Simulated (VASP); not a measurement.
A run of VASP 6.6.1 is set up as follows.

Contents of INCAR:

```
SYSTEM = HfSn3Se8
ALGO     = Normal         ! electronic algorithm
EDIFF    = 1E-6           ! SCF threshold, eV
ENCUT    = 520            ! plane-wave cutoff, eV
GGA      = PE             ! functional
ISIF     = 2              ! what is computed and relaxed
ISMEAR   = 0              ! smearing method
LASPH    = .TRUE.         ! aspherical terms in the spheres
LCHARG   = .FALSE.        ! write CHGCAR
LREAL    = .FALSE.        ! projectors in reciprocal space
LWAVE    = .FALSE.        ! write WAVECAR
NBANDS   = 62             ! bands
NELM     = 100            ! most SCF steps
PREC     = Accurate       ! precision mode
SIGMA    = 0.1            ! smearing width, eV
```

KPOINTS

```
k-points
0
G
  4 4 4
  0 0 0
```

File POSCAR:

```
HfSn3Se8
1.0
    6.6791586000     -3.8559390000      0.0000000000
    6.6791586000      3.8559390000      0.0000000000
   -6.6703029000      0.0000000000      7.1102108000
Hf Sn Se
1 3 8
Direct
    0.0000000000      0.0000000000      0.0000000000
    0.5000000000      0.0000000000      0.0000000000
    0.0000000000      0.5000000000      0.0000000000
    0.5000000000      0.5000000000      0.0000000000
    0.7844810000      0.2764940000      0.2250240000
    0.2763250000      0.2763250000      0.2246290000
    0.7778330000      0.7778330000      0.2227300000
    0.2764940000      0.7844810000      0.2250240000
    0.2155190000      0.7235060000      0.7749760000
    0.7236750000      0.7236750000      0.7753710000
    0.2221670000      0.2221670000      0.7772700000
    0.7235060000      0.2155190000      0.7749760000
```

Potentials or basis: VASP PAW PBE potentials, release 64 (Hf_pv, Sn_d, Se).

Command:

```bash
$ cat potpaw_PBE.64/Hf_pv/POTCAR potpaw_PBE.64/Sn_d/POTCAR potpaw_PBE.64/Se/POTCAR > POTCAR
$ mpirun -np 1 vasp_std > vasp.out
```

Question: Estimate the pressure.

Answer: 0.0 GPa.

Question: Predict the band gap on the k mesh.

Answer: 0.25 eV (least direct gap 0.28 eV).

Forces in eV/Å, atoms in the order of the input:
```
Hf   0.000  0.000  0.000
Sn   0.000  0.000  0.000
Sn   0.000  0.000  0.000
Sn   0.000  0.000  0.000
Se   0.014 -0.024 -0.005
Se  -0.028  0.000 -0.004
Se  -0.001  0.000  0.020
Se   0.014  0.024 -0.005
Se  -0.014  0.024  0.005
Se   0.028  0.000  0.004
Se   0.001  0.000 -0.020
Se  -0.014 -0.024  0.005
```

Caveat: semilocal functionals underestimate gaps, and a narrow one can read as zero; spin-orbit coupling is left out, which moves the levels of the heavy elements; this functional lacks dispersion, which binds layers or chains, so the pressure and a relaxed spacing across them are unreliable. A k mesh can miss the band edges.

Timing: the PBE single point behind this (12 atoms in its input) took 17 min (wall time) on one MPI rank of Intel Xeon 8481C. The host was shared with other jobs, which can slow a run.
